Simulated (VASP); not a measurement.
**HfPb3S2 (an interface model): single point with PBE+D3(BJ)**

HfPb3S2 (an interface model):

```
CELL_PARAMETERS angstrom
3.61785 0.00000 0.00000
-1.80893 3.13315 0.00000
0.00000 0.00000 25.50619
ATOMIC_POSITIONS crystal
Pb 0.00000 0.00000 0.27444
Pb 0.66667 0.33333 0.37633
Pb 0.33333 0.66667 0.48313
S 0.33333 0.66667 0.60243
S 0.66667 0.33333 0.71743
Hf 0.00000 0.00000 0.66097
```

```json
{"Program": "VASP 6.6.1", "Task": "single point", "Functional": "PBE", "Dispersion": "D3(BJ)", "Potentials or basis": "VASP PAW PBE potentials, release 64 (Pb_d, S, Hf_pv)", "Cutoff": "400 eV", "k mesh": "12 × 12 × 1", "Occupations": "methfessel-paxton, width 0.1 eV", "Spin": "no spin polarisation"}
```

```yaml
Largest_force: 0.071 eV/Å
Band_gap_on_the_k_mesh: zero (bands 32 and 33 overlap by 1.86 eV)
Dispersion_energy_per_atom: -0.307 eV
```

Forces on the atoms (eV/Å):
```
Pb   0.000  0.000 -0.004
Pb   0.000  0.000  0.004
Pb   0.000  0.000 -0.008
S    0.000  0.000  0.070
S    0.000  0.000 -0.071
Hf   0.000  0.000  0.009
```

Levels at points of the mesh, in eV from the Fermi level:
| k point | band 29 | band 30 | band 31 | band 32 | band 33 | band 34 | band 35 | band 36 |
| --- | --- | --- | --- | --- | --- | --- | --- | --- |
| (0.00, 0.00, 0.00) | -1.46 | -1.46 | 0.59 | 0.79 | 0.79 | 1.56 | 3.26 | 4.11 |
| (0.50, 0.00, 0.00) | -2.95 | -2.48 | -2.21 | -2.00 | -0.22 | 1.43 | 1.85 | 1.87 |

Wall time 3.7 min on 1 thread of Intel(R) Xeon(R) Platinum 8375C CPU @ 2.90GHz (Ice Lake), on a shared host, peak memory 0.37 GiB.

Caveat: spin-orbit coupling is left out, which moves the levels of the heavy elements.
